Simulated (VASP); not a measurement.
Runs of VASP 6.6.1 on CsZnI3. The structure is that of space group Pm-3m (No. 221), or close to it. The cells are those of the table. 

```csv
level,cell,cutoff (eV),gap on the mesh (eV),pressure (GPa)
r2SCAN,"a = 5.705 Å, 5 atoms",550,none,0.8
r2SCAN,"a = 5.763 Å, 5 atoms",550,none,0.0
PBE,"a = 5.876 Å, 5 atoms",500,none,-0.5
r2SCAN,"a = 5.645 Å, 5 atoms",550,none,(a)
```

Alike in all rows: task single point; potentials or basis VASP PAW PBE potentials, release 64 (Cs_sv, Zn, I); no spin polarisation; k mesh 4 × 4 × 4; smearing fermi-dirac 0.02 eV.

Question: Fill in the values left out.

Answer: (a) 1.8.

Caveats: semilocal functionals underestimate gaps, and a narrow one can read as zero; spin-orbit coupling is left out, which moves the levels of the heavy elements; the PAW data sets were made with another functional, which shifts forces and pressure a little (at least some runs).

A k mesh can miss the band edges, and the runs leave out spin-orbit coupling on Cs, I.

A gap of «none» marks levels without a gap at the run's occupations.

Wall-clock times with 5 atoms in the input: PBE single point, 82 s on one MPI rank of AMD EPYC (Zen 3); r2SCAN single point (3 runs), 2 to 3.6 min each on one MPI rank of Intel Xeon 8481C. Launch command: `mpirun -np 1 vasp_std > vasp.out`. This isn't a like-for-like benchmark. The hosts were shared, so the times are rough.
